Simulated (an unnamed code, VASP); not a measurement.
# AlGa2N2 in VASP and in the unnamed code

```xyz
5
Lattice="-2.0703 2.0703 4.6446 2.0703 -2.0703 4.6446 2.0703 2.0703 -4.6446" Properties=species:S:1:pos:R:3 pbc="T T T"
Al    0.0000    0.0000    0.0000
Ga    0.0000    2.0703    2.3223
Ga    2.0703    0.0000    2.3223
N     0.0000    0.0000    1.8388
N     0.0000    0.0000    7.4504
```

Change from the starting cell: species swapped into the LiCu2P2 type (I4/mmm, No. 139).

Alike in both runs: functional PBE; k mesh 12 × 12 × 12; occupations gaussian, width 0.1 eV; no spin polarisation.

The unnamed code relaxed the structure, and its values are those at the end. VASP's run is a single point on that final structure, the one shown.

|  | VASP | unnamed code |
| --- | --- | --- |
| version | VASP 6.6.1 | unnamed code |
| potentials or method | VASP PAW PBE potentials, release 64 (Al, Ga_d, N) | scalar-relativistic, plane waves, PAW |
| plane-wave cutoff (eV) | 520 | 420 |
| valence electrons in the cell | 39 | 39 |

The unnamed code gave:

- gap on the k mesh at the Fermi level (eV): none
- pressure (GPa): 0.0
- rms of the force components (eV/Å): 0.003

Problem. Which values does VASP return?

Solution. gap on the k mesh at the Fermi level (eV): none; pressure (GPa): 0.2; rms of the force components (eV/Å): 0.009.

A gap of «none» marks a metal or a gap that the smearing closes.

Run times:

- unnamed code: 164 s of wall time on 1 thread of an Intel Xeon at 2.5 GHz (Skylake/Cascade Lake), started by `dft run input.yaml --threads 1 --pin off --max-ram 2560MiB --backend cpu --events-out ev --progress --plain --runs-dir out`.

Each run was timed once on a host shared with other jobs, which can slow it. The unnamed code's time covers its whole relaxation, of 4 steps. The unnamed code was a development build.
